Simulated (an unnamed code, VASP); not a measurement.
**TiAl in VASP and in the unnamed code**

```xyz
4
Lattice="4.6213 0.0000 0.0000 -2.3106 4.0021 0.0000 0.0000 0.0000 5.1763" Properties=species:S:1:pos:R:3 pbc="T T T"
Ti    0.0000    2.6681   -0.3050
Ti    2.3106    1.3340    2.2832
Al    0.0000    2.6681    2.2828
Al    2.3106    1.3340    4.8710
```

Alike in both runs: functional PBE; k mesh 6 × 6 × 4; occupations gaussian, width 0.1 eV; no spin polarisation.

The unnamed code relaxed the structure, and its values are those at the end. VASP's run is a single point on that final structure, the one shown.

```csv
,VASP,unnamed code
version,VASP 6.6.1,unnamed code
potentials or method,"VASP PAW PBE potentials, release 64 (Ti_sv, Al)","scalar-relativistic, plane waves, PAW"
plane-wave cutoff (eV),520,420
valence electrons in the cell,30,30
```

|  | VASP | unnamed code | unnamed code less VASP |
| --- | --- | --- | --- |
| gap on the k mesh at the Fermi level (eV) | none | none | - |
| pressure (GPa) | 0.0 | 0.0 | 0.00 |

A gap of «none» marks a metal or a gap that the smearing closes.

How long it took:

- unnamed code: 19 s of wall time on 1 thread of an Intel Xeon 6975P-C (Granite Rapids), started by `dft run input.yaml --threads 1 --pin off --max-ram 2560MiB --backend cpu --events-out ev --progress --plain --runs-dir out`.

Each run was timed once on a host shared with other jobs, which can slow it. The unnamed code's time covers its whole relaxation, of 12 steps. The unnamed code was a development build. These times show the scale of the cost.
